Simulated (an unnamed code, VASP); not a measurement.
# Cu25W: VASP beside the unnamed code

```
W Cu
1.0
     0.00000    5.34547    5.34547
     5.34547    0.00000    5.34547
     5.34547    5.34547    0.00000
W Cu
1 25
Direct
  0.00000 0.00000 0.31836
  0.00000 0.00000 0.66828
  0.00277 0.33800 0.99343
  0.99906 0.33267 0.33481
  0.99993 0.32877 0.67214
  0.00007 0.67123 0.00084
  0.99723 0.66200 0.33421
  0.00094 0.66733 0.66654
  0.33800 0.00277 0.99343
  0.33267 0.99906 0.33481
  0.32877 0.99993 0.67214
  0.33573 0.33573 0.00014
  0.33188 0.33188 0.33519
  0.33376 0.33376 0.66543
  0.32723 0.67277 0.00206
  0.33579 0.66421 0.33204
  0.33365 0.66635 0.66846
  0.67123 0.00007 0.00084
  0.66200 0.99723 0.33421
  0.66733 0.00094 0.66654
  0.67277 0.32723 0.00206
  0.66421 0.33579 0.33204
  0.66635 0.33365 0.66846
  0.66812 0.66812 0.99896
  0.66624 0.66624 0.33296
  0.66427 0.66427 0.67160
```

Alike in both runs: functional PBEsol; k mesh 4 × 4 × 4; occupations methfessel-paxton of order 1, width 0.1 eV; no spin polarisation.

The unnamed code relaxed the structure, and its values are those at the end. VASP's run is a single point on that final structure, the one shown.

|  | VASP | unnamed code |
| --- | --- | --- |
| version | VASP 6.6.1 | unnamed code |
| potentials or method | VASP PAW PBE potentials, release 64 (W_sv, Cu) | scalar-relativistic, plane waves, PAW |
| plane-wave cutoff (eV) | 520 | 420 |
| valence electrons in the cell | 289 | 489 |

The unnamed code gave:

```
gap on the k mesh at the Fermi level (eV) : none
rms of the force components (eV/Å)        : 0.005
```

Problem. Estimate VASP's values.

Solution. gap on the k mesh at the Fermi level (eV): none; rms of the force components (eV/Å): 0.008.

VASP's potentials were made for PBE, not for PBEsol. A gap of «none» marks a metal or a gap that the smearing closes. The functional is the same, so the differences come from potentials, cutoffs and numerics. VASP's potentials hold 289 valence electrons a cell and the unnamed code's 489, so a difference there can come from the potentials and not from the codes.

Spin-orbit coupling is off throughout.

How long it took:

- unnamed code: 82 s of wall time on 8 threads of an Intel Xeon 6975P-C (Granite Rapids), started by `dft run input.yaml --threads 8 --pin off --max-ram 24576MiB --backend cpu --events-out ev --progress --plain --runs-dir out`.

Each run was timed once on a shared host, so it is rough. The unnamed code's time covers its whole relaxation, of 4 steps. The unnamed code was a development build. These times show the scale of the cost.
